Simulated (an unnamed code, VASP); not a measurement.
## ZrH2 in VASP and in the unnamed code

The input INCAR:

```
ALGO = Normal
EDIFF = 1E-7
ENCUT = 520
GGA = PS
ISIF = 2
ISMEAR = 1
LASPH = True
LCHARG = False
LREAL = False
LWAVE = False
NBANDS = 14
NELM = 80
PREC = Accurate
SIGMA = 0.1
```

The input KPOINTS:

```
k-points
0
Gamma
  7 7 7
```

Contents of POSCAR:

```
ZrH2
1.0
   -0.0091000000      2.3863200000      2.4276100000
    2.3379500000      0.0316300000      2.3868800000
    2.3822100000      2.3898500000     -0.0126300000
Zr H
1 2
Direct
    0.0153444386      0.9925116800      0.9811788077
    0.7571800000      0.7451600000      0.7542700000
    0.2512000000      0.2591500000      0.2347700000
```

Input for the unnamed code:

```yaml
crystal:
  lattice:
    - [-0.0091, 2.38632, 2.42761]
    - [2.33795, 0.03163, 2.38688]
    - [2.38221, 2.38985, -0.01263]
  atoms:
    - { symbol: Zr, position: [0.015344438601858804, 0.9925116799951224, 0.9811788076813887] }
    - { symbol: H, position: [0.75718, 0.74516, 0.75427] }
    - { symbol: H, position: [0.2512, 0.25915, 0.23477] }
basis:
  ecutwfc: 540.0
  xc_grid: 2
kpoints:
  mp_grid:
    grid: [7, 7, 7]
hamiltonian:
  xc: pbesol
scf:
  convergence:
    dr2_threshold: 1.0e-09
  occupations:
    method: cold
    width: 0.1
output:
  forces: true
  stress: true
```

Alike in both runs: task single point; functional PBEsol; k mesh 7 × 7 × 7; no spin polarisation.

|  | VASP | unnamed code |
| --- | --- | --- |
| version | VASP 6.6.1 | unnamed code |
| potentials or method | VASP PAW PBE potentials, release 64 (Zr_sv, H), cutoff 520 eV | plane waves, PAW |
| occupations | methfessel-paxton of order 1, width 0.1 eV | cold, width 0.1 eV |
| valence electrons in the cell | 14 | 14 |

```csv
,VASP,unnamed code,unnamed code less VASP
pressure (GPa),0.1,0.0,-0.05
"traceless stress, the component that is largest in VASP (GPa)",1.98,1.93,-0.045
rms of the force components (eV/Å),0.242,0.240,-0.0015
```

VASP's potentials were made for PBE, not for PBEsol. Atom by atom the forces differ by 0.002 eV/Å (rms over components). The unnamed code's warnings: stress scf threshold loose.
